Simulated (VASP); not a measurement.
# NaF in VASP: further runs

NaF is run at these levels: PBEsol; tasks: single point, relaxation of the atoms.

All numbers are computed with VASP 6.6.1; they aren't measurements. Logs are shortened: lines on timing, memory, paths and dates and some standing lists are left out, and cuts for length are marked.

### Step 1. The cell of the first run

Symmetry: R-3m, No. 166, trigonal system. Conventional cell: a = 3.266 Å, b = 3.266 Å, c = 8.060 Å, α = 90.00°, β = 90.00°, γ = 120.00°. Within 3.1 Å of Na (site symmetry -3m) lie 6 F at 2.32 Å. F (site symmetry -3m) has 6 Na at 2.32 Å within 3.1 Å.

### Step 2. Single point, PBEsol (equal xy, yz and zx engineering shears of +0.5 %)

INCAR

```
SYSTEM = NaF
ALGO     = Normal         ! electronic algorithm
EDIFF    = 1E-7           ! SCF threshold, eV
ENCUT    = 520            ! plane-wave cutoff, eV
GGA      = PS             ! functional
ISIF     = 2              ! what is computed and relaxed
ISMEAR   = 0              ! smearing method
LASPH    = .TRUE.         ! aspherical terms in the spheres
LCHARG   = .TRUE.         ! write CHGCAR
LELF     = .TRUE.         ! ELF
LREAL    = .FALSE.        ! projectors in reciprocal space
LVHAR    = .TRUE.       
LWAVE    = .FALSE.        ! write WAVECAR
NBANDS   = 14             ! bands
NELM     = 80             ! most SCF steps
PREC     = Accurate       ! precision mode
SIGMA    = 0.01           ! smearing width, eV
```

KPOINTS

```
k-points
0
G
  10 10 10
  0 0 0
```

POSCAR

```
NaF
1.0
    0.0115754907      2.3208858790      2.3208858790
    2.3208858790      0.0115754907      2.3208858790
    2.3208858790      2.3208858790      0.0115754907
Na F
1 1
Direct
    0.0000000000      0.0000000000      0.0000000000
    0.5000000000      0.5000000000      0.5000000000
```

Potentials or basis: VASP PAW PBE potentials, release 64 (Na_pv, F).

The run is started by

```
$ cat potpaw_PBE.64/Na_pv/POTCAR potpaw_PBE.64/F/POTCAR > POTCAR
$ mpirun -np 1 vasp_std > vasp.out
```

OUTCAR:

```text
SYSTEM = NaF
   EDIFF = 1E-7
   ENCUT = 520
   GGA = PS
   ISIF = 2
   ISMEAR = 0
   LASPH = .TRUE.
   LREAL = .FALSE.
   NELM = 80
   PREC = Accurate

 ion  position               nearest neighbor table
   1  0.000  0.000  0.000-   2 2.32   2 2.32   2 2.32   2 2.32   2 2.32   2 2.32
   2  0.500  0.500  0.500-   1 2.32   1 2.32   1 2.32   1 2.32   1 2.32   1 2.32

  LATTYP: Found a trigonal (rhomboedric) cell.
 ALAT       =     3.2822486985
 COS(alpha) =     0.5049812504

  Lattice vectors:

 A1 = (   0.0115754907,   2.3208858790,   2.3208858790)
 A2 = (   2.3208858790,   0.0115754907,   2.3208858790)
 A3 = (   2.3208858790,   2.3208858790,   0.0115754907)

Analysis of symmetry for initial positions (statically):
=====================================================================
 Subroutine PRICEL returns:
 Original cell was already a primitive cell.

 Routine SETGRP: Setting up the symmetry group for a
 trigonal (rhombohedral) supercell.

 Subroutine GETGRP returns: Found 12 space group operations
 (whereof 12 operations were pure point group operations)
 out of a pool of 12 trial point group operations.

The static configuration has the point symmetry D_3d.

Analysis of symmetry for dynamics (positions and initial velocities):
=====================================================================
 Subroutine PRICEL returns:
 Original cell was already a primitive cell.

 Routine SETGRP: Setting up the symmetry group for a
 trigonal (rhombohedral) supercell.

 Subroutine GETGRP returns: Found 12 space group operations
 (whereof 12 operations were pure point group operations)
 out of a pool of 12 trial point group operations.

The dynamic configuration has the point symmetry D_3d.

 Subroutine INISYM returns: Found 12 space group operations
 (whereof 12 operations are pure point group operations),
 and found     1 'primitive' translations

----------------------------------------------------------------------------------------

                                     Primitive cell

  volume of cell :      24.8159

  direct lattice vectors                    reciprocal lattice vectors
     0.011575491  2.320885879  2.320885879    -0.217053447  0.215976259  0.215976259
     2.320885879  0.011575491  2.320885879     0.215976259 -0.217053447  0.215976259
     2.320885879  2.320885879  0.011575491     0.215976259  0.215976259 -0.217053447

  length of vectors
     3.282248698  3.282248698  3.282248698     0.374704801  0.374704801  0.374704801

  position of ions in fractional coordinates (direct lattice)
     0.000000000  0.000000000  0.000000000
     0.500000000  0.500000000  0.500000000

  ion indices of the primitive-cell ions
   primitive index   ion index
                 1           1
                 2           2

----------------------------------------------------------------------------------------

 KPOINTS: k-points

Automatic generation of k-mesh.
 Grid dimensions read from file:
 generate k-points for:   10   10   10

 Generating k-lattice:

  Cartesian coordinates                     Fractional coordinates (reciprocal lattice)
    -0.021705345  0.021597626  0.021597626     0.100000000  0.000000000 -0.000000000
     0.021597626 -0.021705345  0.021597626     0.000000000  0.100000000 -0.000000000
     0.021597626  0.021597626 -0.021705345     0.000000000  0.000000000  0.100000000

  Length of vectors
     0.037470480  0.037470480  0.037470480

  Shift w.r.t. Gamma in fractional coordinates (k-lattice)
     0.000000000  0.000000000  0.000000000

 Subroutine IBZKPT returns following result:
 ===========================================

 Found    116 irreducible k-points:

 Following reciprocal coordinates:
            Coordinates               Weight
  0.000000  0.000000  0.000000      1.000000
  0.100000  0.000000  0.000000      6.000000
  0.200000  0.000000  0.000000      6.000000
  0.300000  0.000000 -0.000000      6.000000
  0.400000 -0.000000 -0.000000      6.000000
  0.500000 -0.000000 -0.000000      3.000000
[... 16 lines left out ...]
  0.300000  0.300000 -0.000000      6.000000
  0.400000  0.300000 -0.000000     12.000000
 [... further k-points ...]
   k-points           NKPTS =    116   k-points in BZ     NKDIM =    116   number of bands    NBANDS=     14
   number of dos      NEDOS =    301   number of ions     NIONS =      2
   total plane-waves  NPLWV =  13824
   dimension x,y,z NGX =    24 NGY =   24 NGZ =   24
   dimension x,y,z NGXF=    48 NGYF=   48 NGZF=   48
   ions per type =               1   1
   NGX,Y,Z   is equivalent  to a cutoff of  12.16, 12.16, 12.16 a.u.
   NGXF,Y,Z  is equivalent  to a cutoff of  24.31, 24.31, 24.31 a.u.
 SYSTEM =  NaF
   PREC   = accura    normal or accurate (medium, high low for compatibility)
   ISTART =      0    job   : 0-new  1-cont  2-samecut
   ICHARG =      2    charge: 1-file 2-atom 10-const
   ISPIN  =      1    spin polarized calculation?
   LNONCOLLINEAR =      F non collinear calculations
   LSORBIT =      F    spin-orbit coupling
   LASPH  =      T    aspherical Exc in radial PAW
   ENCUT  =  520.0 eV  38.22 Ry    6.18 a.u.   6.10  6.10  6.10*2*pi/ulx,y,z
   NELM   =     80;   NELMIN=  2; NELMDL= -5     # of ELM steps
   EDIFF  = 0.1E-06   stopping-criterion for ELM
   LREAL  =      F    real-space projection
   EDIFFG = 0.1E-05   stopping-criterion for IOM
   NSW    =      0    number of steps for IOM
   IBRION =     -1    ionic relax: 0-MD 1-quasi-New 2-CG
   NFREE  =      0    steps in history (QN), initial steepest desc. (CG)
   ISIF   =      2    stress and relaxation
   ISYM   =      2    0-nonsym 1-usesym 2-fastsym
   POTIM  = 0.5000    time-step for ionic-motion
   TEBEG  =    0.0;   TEEND  =   0.0 temperature during run
   PSTRESS=    0.0 pullay stress
   NELECT =      14.0000    total number of electrons
   NUPDOWN=      -1.0000    fix difference up-down
   EMIN   =  10.00;   EMAX   =-10.00  energy-range for DOS
   EFERMI =   0.00;   METHOD = LEGACY
   ISMEAR =     0;   SIGMA  =   0.01  broadening in eV -4-tet -1-fermi 0-gaus
   EFERMI_NEDOS =   21; number of points for ismear=-14 and -15
   IALGO  =     38    algorithm
   IMIX   =      4    mixing-type and parameters
     AMIX     =   0.40;   BMIX     =  1.00
     AMIX_MAG =   1.60;   BMIX_MAG =  1.00
  volume/ion in A,a.u.               =      12.41        83.73
  Fermi-wavevector in a.u.,A,eV,Ry     =   1.352719  2.556268 24.896591  1.829848
  Thomas-Fermi vector in A             =   2.480034
   LORBIT       =      0    0 simple, 1 ext, 2 COOP (PROOUT), +10 PAW based schemes
   GGA     = PS    functional components
   LHFCALC =     F    Hartree Fock is set to
   AEXX    =    0.0000 exact exchange contribution
   IVDW    =     0    specifies the selected vdW correction
   LEPSILON=     F    determine dielectric tensor
   LRPA    =     F    only Hartree local field effects (RPA)
 non-spin polarized calculation
 Gauss-broadening in eV      SIGMA  =   0.01
  energy-cutoff  :      520.00
  volume of cell :       24.82
 maximum number of plane-waves:       682
   NGX = 13   NGY = 13   NGZ = 13

 number of electron      13.9999984 magnetization

 Free energy of the ion-electron system (eV)
  ---------------------------------------------------
  ext. energy  EPLUGINS =         0.00000000
  ---------------------------------------------------
  free energy    TOTEN  =        -8.76859370 eV

  energy without entropy =       -8.76859370  energy(sigma->0) =       -8.76859370

 E-fermi :  -2.0542     XC(G=0):  -9.3462

 val. band max:       -2.1590564976   @ k =   0.0000   0.0000   0.0000
 cond. band min:       4.0080451695   @ k =   0.0000   0.0000   0.0000
 fundamental gap:      6.1671016671
 Fermi energy:        -2.0541572292

 k-point     1 :       0.0000    0.0000    0.0000
  band No.  band energies     occupation
      1     -21.2268      2.00000
      2     -20.9283      2.00000
      3     -20.9283      2.00000
      4     -20.9274      2.00000
      5      -2.1797      2.00000
      6      -2.1591      2.00000
      7      -2.1591      2.00000
      8       4.0080      0.00000
      9      16.5725      0.00000
     10      16.7568      0.00000
     11      16.7568      0.00000
     12      19.3824      0.00000
     13      21.7735      0.00000
     14      21.7735      0.00000

 k-point     2 :       0.1000    0.0000    0.0000
  band No.  band energies     occupation
      1     -21.3620      2.00000
      2     -20.9296      2.00000
      3     -20.9286      2.00000
      4     -20.7798      2.00000
      5      -2.3645      2.00000
      6      -2.2026      2.00000
      7      -2.1848      2.00000
      8       4.3706      0.00000
      9      15.3994      0.00000
     10      16.7525      0.00000
     11      16.9126      0.00000
     12      20.8689      0.00000
     13      21.3460      0.00000
     14      21.3717      0.00000

 k-point     3 :       0.2000    0.0000    0.0000
  band No.  band energies     occupation
      1     -21.5519      2.00000
      2     -20.9330      2.00000
      3     -20.9317      2.00000
      4     -20.5537      2.00000
      5      -2.8293      2.00000
      6      -2.2687      2.00000
      7      -2.2514      2.00000
      8       5.2999      0.00000
      9      13.6230      0.00000
     10      17.1504      0.00000
     11      17.3013      0.00000
     12      20.6921      0.00000
     13      20.7584      0.00000
     14      22.0933      0.00000

 k-point     4 :       0.3000    0.0000   -0.0000
  band No.  band energies     occupation
      1     -21.7041      2.00000
      2     -20.9371      2.00000
      3     -20.9355      2.00000
      4     -20.3560      2.00000
      5      -3.3163      2.00000
      6      -2.3489      2.00000
      7      -2.3325      2.00000
      8       6.5096      0.00000
      9      12.1218      0.00000
     10      17.5570      0.00000
     11      17.6849      0.00000
     12      20.3715      0.00000
     13      20.4796      0.00000
     14      21.9209      0.00000

 k-point     5 :       0.4000   -0.0000   -0.0000
  band No.  band energies     occupation
      1     -21.8003      2.00000
      2     -20.9404      2.00000
      3     -20.9385      2.00000
      4     -20.2228      2.00000
      5      -3.6639      2.00000
      6      -2.4129      2.00000
      7      -2.3972      2.00000
      8       7.7366      0.00000
      9      10.8944      0.00000
     10      17.7399      0.00000
     11      17.8449      0.00000
[... 276 lines left out ...]
 k-point    22 :      -0.2000    0.2000    0.0000
  band No.  band energies     occupation
      1     -21.6655      2.00000
      2     -20.9698      2.00000
      3     -20.9333      2.00000
      4     -20.3699      2.00000
      5      -3.2596      2.00000
      6      -2.5390      2.00000
      7      -2.3595      2.00000
      8       6.9449      0.00000
      9      12.1908      0.00000
     10      15.7947      0.00000
     11      18.7597      0.00000
     12      18.8693      0.00000
     13      20.4534      0.00000
     14      24.2069      0.00000

 k-point    23 :       0.3000    0.3000   -0.0000
  band No.  band energies     occupation
      1     -21.4903      2.00000
      2     -20.9639      2.00000
      3     -20.9639      2.00000
      4     -20.5547      2.00000
      5      -3.2544      2.00000
      6      -2.4551      2.00000
      7      -2.4362      2.00000
      8       7.2881      0.00000
      9      12.0345      0.00000
     10      15.6131      0.00000
     11      17.1921      0.00000
     12      17.3134      0.00000
     13      23.4588      0.00000
     14      24.0437      0.00000

 k-point    24 :       0.4000    0.3000   -0.0000
  band No.  band energies     occupation
      1     -21.4619      2.00000
      2     -20.9780      2.00000
      3     -20.9693      2.00000
      4     -20.5657      2.00000
      5      -3.3670      2.00000
      6      -2.5476      2.00000
      7      -2.5082      2.00000
      8       8.2907      0.00000
      9      11.4949      0.00000
     10      14.4790      0.00000
     11      17.3209      0.00000
     12      17.3993      0.00000
     13      23.2227      0.00000
     14      24.4122      0.00000

 [... further k-points ...]

------------------------ aborting loop because EDIFF is reached ----------------------------------------

  FORCE on cell =-STRESS in cart. coord.  units (eV):
  Direction    XX          YY          ZZ          XY          YZ          ZX
  --------------------------------------------------------------------------------------
  -------------------------------------------------------------------------------------
  Total       -0.0059976     -0.0059976     -0.0059976     -0.0210814     -0.0210814     -0.0210814
  in kB       -0.3872194     -0.3872194     -0.3872194     -1.3610655     -1.3610655     -1.3610655
  external PRESSURE =      -0.3872194 kB  Pullay stress =       0.0000000 kB

 VOLUME and BASIS-vectors are now :
 -----------------------------------------------------------------------------
  energy-cutoff  :      520.00
  volume of cell :       24.82
      direct lattice vectors                 reciprocal lattice vectors
     0.011575491  2.320885879  2.320885879    -0.217053447  0.215976259  0.215976259
     2.320885879  0.011575491  2.320885879     0.215976259 -0.217053447  0.215976259
     2.320885879  2.320885879  0.011575491     0.215976259  0.215976259 -0.217053447

 POSITION                                       TOTAL-FORCE (eV/Angst)
 -----------------------------------------------------------------------------------
      0.00000      0.00000      0.00000        -0.000000      0.000000     -0.000000
      2.32667      2.32667      2.32667         0.000000      0.000000      0.000000
 -----------------------------------------------------------------------------------
    total drift:                                0.000000     -0.000000      0.000000

  FREE ENERGIE OF THE ION-ELECTRON SYSTEM (eV)
  ---------------------------------------------------
  free  energy   TOTEN  =        -8.7685936954 eV

  energy  without entropy=       -8.7685936954  energy(sigma->0) =       -8.76859370
```

Run time: 20 s. Hardware: 1 thread of Intel Xeon 8481C, shared host; peak memory 0.15 GiB.

Results:

```yaml
Free_energy: -8.7686 eV
Pressure: 0.0 GPa
Band_gap_on_the_k_mesh: 6.17 eV
```

Stress tensor (GPa, compression positive):
```
-0.04 -0.14 -0.14
-0.14 -0.04 -0.14
-0.14 -0.14 -0.04
```

Levels at points of the mesh, in eV from the valence-band top:
```csv
k point,band 4,band 5,band 6,band 7,band 8,band 9,band 10,band 11
"(0.00, 0.00, 0.00)",-18.77,-0.02,0.00,0.00,6.17,18.73,18.92,18.92
"(0.50, 0.00, 0.00)",-18.02,-1.63,-0.28,-0.26,10.62,12.37,19.93,20.02
"(0.50, 0.50, 0.00)",-18.81,-1.31,-0.43,-0.41,12.99,13.09,13.55,19.61
"(0.50, 0.50, 0.50)",-18.01,-1.64,-0.25,-0.25,10.61,12.29,20.08,20.08
```

Caveat: the cell differs from its parent crystal (equal xy, yz and zx engineering shears of +0.5 %); the PAW data sets were made with another functional, which shifts forces and pressure a little.

[end of part 1 of 2]
